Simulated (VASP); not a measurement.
Wanted: the native input for a VASP 6.6.1 run.

```
Task                   : relaxation of cell and atoms
Functional             : r2SCAN
Potentials or basis    : VASP PAW PBE potentials, release 64 (Ag, S, Tl_d)
Cutoff                 : 600 eV
k mesh                 : 6 × 6 × 4
Occupations            : fermi-dirac, width 0.02 eV
Spin                   : no spin polarisation
Dipole correction      : no
Further INCAR settings : ALGO = Normal; EDIFF = 1e-06; IBRION = 2; EDIFFG = -0.005; NSW = 80; ISIF = 3
```

Crystal: TlAgS2.

```
CELL_PARAMETERS angstrom
4.20303 0.00000 0.00000
0.00000 4.20303 0.00000
0.00000 0.00000 5.99269
ATOMIC_POSITIONS crystal
Ag 0.00000 0.00000 0.00000
S 0.00000 0.50000 0.24086
S 0.50000 0.00000 0.75914
Tl 0.50000 0.50000 0.50000
```

The input as run:

POSCAR

```
TlAgS2
1.0
    4.2030284627      0.0000000000      0.0000000000
    0.0000000000      4.2030284627      0.0000000000
    0.0000000000      0.0000000000      5.9926907501
Ag S Tl
1 2 1
Direct
    0.0000000000      0.0000000000      0.0000000000
    0.0000000000      0.5000000000      0.2408631092
    0.5000000000      0.0000000000      0.7591368908
    0.5000000000      0.5000000000      0.5000000000
```

INCAR.step1

```
SYSTEM = TlAgS2
PREC = Accurate
ENCUT = 600
ISMEAR = -1
SIGMA = 0.02
LREAL = .False.
LASPH = .True.
NELM = 80
GGA = PE
ALGO = Normal
EDIFF = 1E-4
LWAVE = .True.
LCHARG = .False.
```

INCAR.step2

```
SYSTEM = TlAgS2
PREC = Accurate
ENCUT = 600
EDIFF = 1E-6
ISMEAR = -1
SIGMA = 0.02
LREAL = .False.
LASPH = .True.
NELM = 80
ALGO = Normal
ISIF = 3
LWAVE = .False.
LCHARG = .False.
METAGGA = R2SCAN
LMIXTAU = .True.
IBRION = 2
NSW = 80
EDIFFG = -0.005
ISTART = 1
```

KPOINTS

```
regular mesh
0
Gamma
  6 6 4
  0 0 0
```

Potentials or basis: VASP PAW PBE potentials, release 64 (Ag, S, Tl_d).

Command:

```bash
$ cat potpaw_PBE.64/Ag/POTCAR potpaw_PBE.64/S/POTCAR potpaw_PBE.64/Tl_d/POTCAR > POTCAR
$ cp INCAR.step1 INCAR
$ mpirun -np 1 vasp_std > vasp.out
$ cp INCAR.step2 INCAR
$ mpirun -np 1 vasp_std > vasp.out
```

Results of the run:

```json
{
  "Relaxed volume": "25.65 Å³/atom",
  "Relaxed cell": "a = 4.137 Å, b = 4.137 Å, c = 5.996 Å, α = 90.00°, β = 90.00°, γ = 90.00°",
  "Space group after relaxing (to 0.1 Å)": "P-4m2 (No. 115)",
  "Energy gained by relaxing": "5.2 meV/atom",
  "Ionic steps": "10",
  "Pressure after relaxing": "0.0 GPa",
  "Band gap on the k mesh": "zero (filled and empty bands touch)"
}
```

Caveat: the PAW data sets were made with another functional, which shifts forces and pressure a little; spin-orbit coupling is left out, which moves the levels of the heavy elements.

Run time: 38 min on 1 thread of Oxide Virtual Turin-like Processor, with other jobs on the host, peak memory 0.3 GiB.
